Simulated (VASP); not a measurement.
# PbS (Fm-3m) in VASP: notebook

The runs below take PbS through single point, relaxation of cell and atoms, with LDA.

All numbers are computed with VASP 6.6.1; they aren't measurements. Logs are shortened: lines on timing, memory, paths and dates and some standing lists are left out, and cuts for length are marked.

**1. The cell of the first run**

The structure is cubic, space group Fm-3m (No. 225). Conventional cell: a = 5.920 Å, b = 5.920 Å, c = 5.920 Å, α = 90.00°, β = 90.00°, γ = 90.00°. Within 3.9 Å of Pb (site symmetry m-3m) lie 6 S at 2.96 Å. Within 3.9 Å of S (site symmetry m-3m) lie 6 Pb at 2.96 Å.

**2. Single point, LDA**

INCAR

```
ALGO     = Normal         # electronic algorithm
EDIFF    = 1E-6           # SCF threshold, eV
ENCUT    = 500            # plane-wave cutoff, eV
GGA      = CA             # functional
GGA_COMPAT= False        
ISIF     = 2              # what is computed and relaxed
ISMEAR   = 0              # smearing method
LASPH    = True           # aspherical terms in the spheres
LCHARG   = True           # write CHGCAR
LELF     = True           # ELF
LREAL    = False          # projectors in reciprocal space
LVHAR    = True         
LWAVE    = False          # write WAVECAR
NBANDS   = 17             # bands
NELM     = 120            # most SCF steps
PREC     = Accurate       # precision mode
SIGMA    = 0.1            # smearing width, eV
```

KPOINTS

```
k-points
0
Gamma
  6 6 6
```

POSCAR

```
PbS
1.0
    0.0000000000      2.9600000000      2.9600000000
    2.9600000000      0.0000000000      2.9600000000
    2.9600000000      2.9600000000      0.0000000000
Pb S
1 1
Direct
    0.0000000000      0.0000000000      0.0000000000
    0.5000000000      0.5000000000      0.5000000000
```

Potentials or basis: VASP PAW LDA potentials, release 64 (Pb_d, S).

Run with:

```
$ cat potpaw_LDA.64/Pb_d/POTCAR potpaw_LDA.64/S/POTCAR > POTCAR
$ mpirun -np 1 vasp_std > vasp.out
```

OUTCAR:

```text
EDIFF = 1E-6
   ENCUT = 500
   GGA = CA
   ISIF = 2
   ISMEAR = 0
   LASPH = True
   LREAL = False
   NELM = 120
   PREC = Accurate

 ion  position               nearest neighbor table
   1  0.000  0.000  0.000-   2 2.96   2 2.96   2 2.96   2 2.96   2 2.96   2 2.96
   2  0.500  0.500  0.500-   1 2.96   1 2.96   1 2.96   1 2.96   1 2.96   1 2.96

  LATTYP: Found a face centered cubic cell.
 ALAT       =     5.9200000000

  Lattice vectors:

 A1 = (   0.0000000000,   2.9600000000,   2.9600000000)
 A2 = (   2.9600000000,   0.0000000000,   2.9600000000)
 A3 = (   2.9600000000,   2.9600000000,   0.0000000000)

Analysis of symmetry for initial positions (statically):
=====================================================================
 Subroutine PRICEL returns:
 Original cell was already a primitive cell.

 Routine SETGRP: Setting up the symmetry group for a
 face centered cubic supercell.

 Subroutine GETGRP returns: Found 48 space group operations
 (whereof 48 operations were pure point group operations)
 out of a pool of 48 trial point group operations.

The static configuration has the point symmetry O_h .

Analysis of symmetry for dynamics (positions and initial velocities):
=====================================================================
 Subroutine PRICEL returns:
 Original cell was already a primitive cell.

 Routine SETGRP: Setting up the symmetry group for a
 face centered cubic supercell.

 Subroutine GETGRP returns: Found 48 space group operations
 (whereof 48 operations were pure point group operations)
 out of a pool of 48 trial point group operations.

The dynamic configuration has the point symmetry O_h .

 Subroutine INISYM returns: Found 48 space group operations
 (whereof 48 operations are pure point group operations),
 and found     1 'primitive' translations

----------------------------------------------------------------------------------------

                                     Primitive cell

  volume of cell :      51.8687

  direct lattice vectors                    reciprocal lattice vectors
     0.000000000  2.960000000  2.960000000    -0.168918919  0.168918919  0.168918919
     2.960000000  0.000000000  2.960000000     0.168918919 -0.168918919  0.168918919
     2.960000000  2.960000000  0.000000000     0.168918919  0.168918919 -0.168918919

  length of vectors
     4.186072145  4.186072145  4.186072145     0.292576150  0.292576150  0.292576150

  position of ions in fractional coordinates (direct lattice)
     0.000000000  0.000000000  0.000000000
     0.500000000  0.500000000  0.500000000

  ion indices of the primitive-cell ions
   primitive index   ion index
                 1           1
                 2           2

----------------------------------------------------------------------------------------

 KPOINTS: k-points

Automatic generation of k-mesh.
 Grid dimensions read from file:
 generate k-points for:    6    6    6

 Generating k-lattice:

  Cartesian coordinates                     Fractional coordinates (reciprocal lattice)
    -0.028153153  0.028153153  0.028153153     0.166666667  0.000000000  0.000000000
     0.028153153 -0.028153153  0.028153153     0.000000000  0.166666667  0.000000000
     0.028153153  0.028153153 -0.028153153     0.000000000  0.000000000  0.166666667

  Length of vectors
     0.048762692  0.048762692  0.048762692

  Shift w.r.t. Gamma in fractional coordinates (k-lattice)
     0.000000000  0.000000000  0.000000000

 Subroutine IBZKPT returns following result:
 ===========================================

 Found     16 irreducible k-points:

 Following reciprocal coordinates:
            Coordinates               Weight
  0.000000  0.000000  0.000000      1.000000
  0.166667  0.000000  0.000000      8.000000
  0.333333  0.000000  0.000000      8.000000
  0.500000  0.000000  0.000000      4.000000
  0.166667  0.166667  0.000000      6.000000
  0.333333  0.166667  0.000000     24.000000
[... 8 lines left out ...]
 -0.333333  0.333333  0.166667     24.000000
 -0.333333  0.500000  0.166667     12.000000
   k-points           NKPTS =     16   k-points in BZ     NKDIM =     16   number of bands    NBANDS=     17
   number of dos      NEDOS =    301   number of ions     NIONS =      2
   total plane-waves  NPLWV =  32768
   dimension x,y,z NGX =    32 NGY =   32 NGZ =   32
   dimension x,y,z NGXF=    64 NGYF=   64 NGZF=   64
   ions per type =               1   1
   NGX,Y,Z   is equivalent  to a cutoff of  12.71, 12.71, 12.71 a.u.
   NGXF,Y,Z  is equivalent  to a cutoff of  25.42, 25.42, 25.42 a.u.
 SYSTEM =  unknown system
   PREC   = accura    normal or accurate (medium, high low for compatibility)
   ISTART =      0    job   : 0-new  1-cont  2-samecut
   ICHARG =      2    charge: 1-file 2-atom 10-const
   ISPIN  =      1    spin polarized calculation?
   LNONCOLLINEAR =      F non collinear calculations
   LSORBIT =      F    spin-orbit coupling
   LASPH  =      T    aspherical Exc in radial PAW
   ENCUT  =  500.0 eV  36.75 Ry    6.06 a.u.   7.63  7.63  7.63*2*pi/ulx,y,z
   NELM   =    120;   NELMIN=  2; NELMDL= -5     # of ELM steps
   EDIFF  = 0.1E-05   stopping-criterion for ELM
   LREAL  =      F    real-space projection
   EDIFFG = 0.1E-04   stopping-criterion for IOM
   NSW    =      0    number of steps for IOM
   IBRION =     -1    ionic relax: 0-MD 1-quasi-New 2-CG
   NFREE  =      0    steps in history (QN), initial steepest desc. (CG)
   ISIF   =      2    stress and relaxation
   ISYM   =      2    0-nonsym 1-usesym 2-fastsym
   POTIM  = 0.5000    time-step for ionic-motion
   TEBEG  =    0.0;   TEEND  =   0.0 temperature during run
   PSTRESS=    0.0 pullay stress
   NELECT =      20.0000    total number of electrons
   NUPDOWN=      -1.0000    fix difference up-down
   EMIN   =  10.00;   EMAX   =-10.00  energy-range for DOS
   EFERMI =   0.00;   METHOD = LEGACY
   ISMEAR =     0;   SIGMA  =   0.10  broadening in eV -4-tet -1-fermi 0-gaus
   EFERMI_NEDOS =   21; number of points for ismear=-14 and -15
   IALGO  =     38    algorithm
   IMIX   =      4    mixing-type and parameters
     AMIX     =   0.40;   BMIX     =  1.00
     AMIX_MAG =   1.60;   BMIX_MAG =  1.00
  volume/ion in A,a.u.               =      25.93       175.01
  Fermi-wavevector in a.u.,A,eV,Ry     =   1.191561  2.251725 19.317807  1.419819
  Thomas-Fermi vector in A             =   2.327620
   LORBIT       =      0    0 simple, 1 ext, 2 COOP (PROOUT), +10 PAW based schemes
   GGA     = CA    functional components
   LHFCALC =     F    Hartree Fock is set to
   AEXX    =    0.0000 exact exchange contribution
   IVDW    =     0    specifies the selected vdW correction
   LEPSILON=     F    determine dielectric tensor
   LRPA    =     F    only Hartree local field effects (RPA)
 non-spin polarized calculation
 Gauss-broadening in eV      SIGMA  =   0.10
  energy-cutoff  :      500.00
  volume of cell :       51.87
 maximum number of plane-waves:      1363
 NGX is ok and might be reduce to    32

 number of electron      19.9999997 magnetization

 Free energy of the ion-electron system (eV)
  ---------------------------------------------------
  ext. energy  EPLUGINS =         0.00000000
  ---------------------------------------------------
  free energy    TOTEN  =        -9.98881414 eV

  energy without entropy =       -9.98795165  energy(sigma->0) =       -9.98838290

 E-fermi :   5.7719     XC(G=0): -10.0566

 val. band max:        5.6778309550   @ k =   0.5000   0.0000   0.0000
 cond. band min:       5.8659700873   @ k =   0.5000   0.0000   0.0000
 fundamental gap:      0.1881391323
 Fermi energy:         5.7719005211

 k-point     1 :       0.0000    0.0000    0.0000
  band No.  band energies     occupation
      1     -11.1117      2.00000
      2     -11.1117      2.00000
      3     -11.1117      2.00000
      4     -11.1030      2.00000
      5     -11.1030      2.00000
      6      -7.9543      2.00000
[... 9 lines left out ...]
     16      12.3025      0.00000
     17      14.0915      0.00000

 k-point     2 :       0.1667    0.0000    0.0000
  band No.  band energies     occupation
      1     -11.1133      2.00000
      2     -11.1133      2.00000
      3     -11.1105      2.00000
      4     -11.0973      2.00000
      5     -11.0973      2.00000
      6      -7.7129      2.00000
[... 9 lines left out ...]
     16      12.9138      0.00000
     17      16.0079      0.00000

 k-point     3 :       0.3333    0.0000    0.0000
  band No.  band energies     occupation
      1     -11.1286      2.00000
      2     -11.1286      2.00000
      3     -11.1091      2.00000
      4     -11.0738      2.00000
      5     -11.0738      2.00000
      6      -7.0948      2.00000
[... 9 lines left out ...]
     16      14.3320      0.00000
     17      17.7997      0.00000

 k-point     4 :       0.5000    0.0000    0.0000
  band No.  band energies     occupation
      1     -11.1364      2.00000
      2     -11.1364      2.00000
      3     -11.1088      2.00000
      4     -11.0618      2.00000
      5     -11.0618      2.00000
      6      -6.6511      2.00000
[... 9 lines left out ...]
     16      15.7480      0.00000
     17      16.1235      0.00000
[... 183 lines left out ...]
      1     -11.1849      2.00000
      2     -11.1128      2.00000
      3     -11.1066      2.00000
      4     -11.0705      2.00000
      5     -11.0646      2.00000
      6      -6.6066      2.00000
[... 9 lines left out ...]
     16      16.2208      0.00000
     17      16.5760      0.00000

 k-point    15 :      -0.3333    0.3333    0.1667
  band No.  band energies     occupation
      1     -11.1960      2.00000
      2     -11.1113      2.00000
      3     -11.0926      2.00000
      4     -11.0884      2.00000
      5     -11.0550      2.00000
      6      -6.2898      2.00000
[... 9 lines left out ...]
     16      17.0321      0.00000
     17      17.3598      0.00000

 k-point    16 :      -0.3333    0.5000    0.1667
  band No.  band energies     occupation
      1     -11.2308      2.00000
      2     -11.1170      2.00000
      3     -11.0932      2.00000
      4     -11.0711      2.00000
      5     -11.0471      2.00000
      6      -6.1708      2.00000
[... 9 lines left out ...]
     16      17.4900      0.00000
     17      17.9382      0.00000

------------------------ aborting loop because EDIFF is reached ----------------------------------------

  FORCE on cell =-STRESS in cart. coord.  units (eV):
  Direction    XX          YY          ZZ          XY          YZ          ZX
  --------------------------------------------------------------------------------------
  -------------------------------------------------------------------------------------
  Total       -0.7434769     -0.7434769     -0.7434769      0.0000000      0.0000000      0.0000000
  in kB      -22.9653438    -22.9653438    -22.9653438      0.0000000      0.0000000      0.0000000
  external PRESSURE =     -22.9653438 kB  Pullay stress =       0.0000000 kB

 VOLUME and BASIS-vectors are now :
 -----------------------------------------------------------------------------
  energy-cutoff  :      500.00
  volume of cell :       51.87
      direct lattice vectors                 reciprocal lattice vectors
     0.000000000  2.960000000  2.960000000    -0.168918919  0.168918919  0.168918919
     2.960000000  0.000000000  2.960000000     0.168918919 -0.168918919  0.168918919
     2.960000000  2.960000000  0.000000000     0.168918919  0.168918919 -0.168918919

 POSITION                                       TOTAL-FORCE (eV/Angst)
 -----------------------------------------------------------------------------------
      0.00000      0.00000      0.00000         0.000000     -0.000000      0.000000
      2.96000      2.96000      2.96000        -0.000000      0.000000     -0.000000
 -----------------------------------------------------------------------------------
    total drift:                                0.000000     -0.000000     -0.000000

  FREE ENERGIE OF THE ION-ELECTRON SYSTEM (eV)
  ---------------------------------------------------
  free  energy   TOTEN  =        -9.9888141376 eV

  energy  without entropy=       -9.9879516547  energy(sigma->0) =       -9.98838290
```

Wall time 9.5 s (1 thread of Intel Xeon 8481C, shared host); peak memory 0.15 GiB.

What came out:

```
Free energy            : -9.9888 eV
Pressure               : -2.3 GPa
Band gap on the k mesh : 0.19 eV
```

Caveat: spin-orbit coupling is left out, which moves the levels of the heavy elements.

**3. Single point, LDA**

This run uses another cell than the first one, of 24.98 Å³/atom.

Edit INCAR of step 2 so:

```diff
@@ -8,6 +8,4 @@
 LASPH    = True           # aspherical terms in the spheres
-LCHARG   = True           # write CHGCAR
-LELF     = True           # ELF
+LCHARG   = False          # write CHGCAR
 LREAL    = False          # projectors in reciprocal space
-LVHAR    = True         
 LWAVE    = False          # write WAVECAR
@@ -16,2 +14,2 @@
 PREC     = Accurate       # precision mode
-SIGMA    = 0.1            # smearing width, eV
+SIGMA    = 0.01           # smearing width, eV
```

KPOINTS

```
k-points
0
Gamma
  10 10 10
```

POSCAR

```
PbS
1.0
    0.0000000000      2.9231361550      2.9231361550
    2.9231361550      0.0000000000      2.9231361550
    2.9231361550      2.9231361550      0.0000000000
Pb S
1 1
Direct
    0.0000000000      0.0000000000      0.0000000000
    0.5000000000      0.5000000000      0.5000000000
```

Potentials or basis: VASP PAW LDA potentials, release 64 (Pb_d, S).

Run with:

```
$ cat potpaw_LDA.64/Pb_d/POTCAR potpaw_LDA.64/S/POTCAR > POTCAR
$ mpirun -np 1 vasp_std > vasp.out
```

Run time: 22 s. Hardware: 1 thread of Intel Xeon 8481C, shared host; peak memory 0.17 GiB.

It converged, with:

```yaml
Free_energy: -9.9982 eV
Pressure: 0.1 GPa
Band_gap_on_the_k_mesh: 0.04 eV
```

Levels at points of the mesh, in eV from the valence-band top:
| k point | band 6 | band 7 | band 8 | band 9 | band 10 | band 11 | band 12 | band 13 | band 14 | band 15 |
| --- | --- | --- | --- | --- | --- | --- | --- | --- | --- | --- |
| (0.00, 0.00, 0.00) | -14.03 | -6.06 | -2.44 | -2.44 | -2.44 | 5.14 | 5.14 | 5.14 | 6.48 | 6.48 |
| (0.50, 0.00, 0.00) | -12.63 | -9.25 | -1.99 | -1.99 | 0.00 | 0.04 | 1.68 | 1.68 | 8.47 | 9.96 |
| (0.50, 0.50, 0.00) | -12.11 | -7.41 | -5.70 | -3.81 | -3.81 | 3.48 | 5.55 | 5.67 | 5.67 | 11.17 |

Caveat: spin-orbit coupling is left out, which moves the levels of the heavy elements.

**4. Relaxation of cell and atoms, LDA**

INCAR

```
PREC = Accurate
ENCUT = 500
EDIFF = 1E-7
ISMEAR = 0
SIGMA = 0.01
LREAL = False
LASPH = True
NELM = 120
ALGO = Normal
ISIF = 3
LWAVE = False
LCHARG = False
GGA = CA
IBRION = 2
NSW = 100
EDIFFG = -0.002
GGA_COMPAT = False
NELMIN = 4
```

KPOINTS

```
regular mesh
0
Gamma
  10 10 10
```

POSCAR

```
PbS
1.0
    0.0000000000      2.9600000000      2.9600000000
    2.9600000000      0.0000000000      2.9600000000
    2.9600000000      2.9600000000      0.0000000000
Pb S
1 1
Direct
    0.0000000000      0.0000000000      0.0000000000
    0.5000000000      0.5000000000      0.5000000000
```

Run with:

```
$ cat potpaw_LDA.64/Pb_d/POTCAR potpaw_LDA.64/S/POTCAR > POTCAR
$ mpirun -np 1 vasp_std > vasp.out
```

Run time: 1.9 min. Hardware: 1 thread of Intel Xeon (Emerald Rapids), shared host; peak memory 0.18 GiB.

It converged, with:

* Free energy: -9.9991 eV
* Relaxed volume: 25.00 Å³/atom
* Relaxed cell: a = 4.135 Å, b = 4.135 Å, c = 4.135 Å, α = 60.00°, β = 60.00°, γ = 60.00°
* Space group after relaxing (to 0.1 Å): Fm-3m (No. 225)
* Energy gained by relaxing: 6.6 meV/atom
* Ionic steps: 17
* Pressure after relaxing: 0.0 GPa
* Band gap on the k mesh: 0.04 eV

Step by step:
| step | energy change (eV) | largest force (eV/Å) | pressure (GPa) | volume (Å³) |
| --- | --- | --- | --- | --- |
| 1 | 0.0000 | 0.0000 | -2.22 | 51.87 |
| 2 | -0.0109 | 0.0000 | 0.96 | 49.22 |
| 3 | -0.0133 | 0.0000 | 0.02 | 49.99 |
| 4 | -0.0133 | 0.0000 | -0.03 | 50.03 |
| 5 | -0.0133 | 0.0000 | -0.03 | 50.02 |
| 6 | -0.0133 | 0.0000 | -0.03 | 50.02 |
| 7 | -0.0133 | 0.0000 | -0.03 | 50.02 |
| 8 | -0.0133 | 0.0000 | -0.03 | 50.02 |
| 9 | -0.0133 | 0.0000 | -0.03 | 50.02 |
| 10 | -0.0133 | 0.0000 | -0.03 | 50.02 |
| 11 | -0.0133 | 0.0000 | -0.03 | 50.02 |
| 12 | -0.0133 | 0.0000 | -0.03 | 50.02 |
| 13 | -0.0133 | 0.0000 | -0.03 | 50.02 |
| 14 | -0.0133 | 0.0000 | -0.03 | 50.02 |
| 15 | -0.0133 | 0.0000 | -0.02 | 50.02 |
| 16 | -0.0133 | 0.0000 | -0.02 | 50.01 |
| 17 | -0.0133 | 0.0000 | -0.01 | 50.01 |

Final structure:
```
Pb S
1.0
     0.00000    2.92412    2.92412
     2.92412    0.00000    2.92412
     2.92412    2.92412    0.00000
Pb S
1 1
Cartesian
  2.9241 5.8482 2.9241
  2.9241 2.9241 2.9241
```

Levels at points of the mesh, in eV from the valence-band top:
```
           k point  band 6  band 7  band 8  band 9  band 10  band 11  band 12  band 13  band 14
(0.00, 0.00, 0.00)  -14.02   -6.06   -2.43   -2.43    -2.43     5.14     5.14     5.14     6.48
(0.50, 0.00, 0.00)  -12.62   -9.25   -1.99   -1.99     0.00     0.04     1.68     1.68     8.47
(0.50, 0.50, 0.00)  -12.10   -7.40   -5.69   -3.80    -3.80     3.48     5.55     5.67     5.67
```

Caveat: spin-orbit coupling is left out, which moves the levels of the heavy elements.

**5. Summary**

```csv
task,cell,k mesh,smearing,gap on the mesh (eV),pressure (GPa)
single point,"a = 4.186 Å, angles 60.0°, 2 atoms",6 × 6 × 6,gaussian 0.1 eV,0.19,-2.3
single point,"a = 4.134 Å, angles 60.0°, 2 atoms",10 × 10 × 10,gaussian 0.01 eV,0.04,0.1
relaxation of cell and atoms,"relaxed from a = 4.186 Å, angles 60.0°, 2 atoms",10 × 10 × 10,gaussian 0.01 eV,0.04,0.0
```

Alike in all rows: level LDA; potentials or basis VASP PAW LDA potentials, release 64 (Pb_d, S); no spin polarisation; cutoff (eV) 500.

Caveats: spin-orbit coupling is left out, which moves the levels of the heavy elements.

Absolute energies hang on the potentials; compare differences alone.
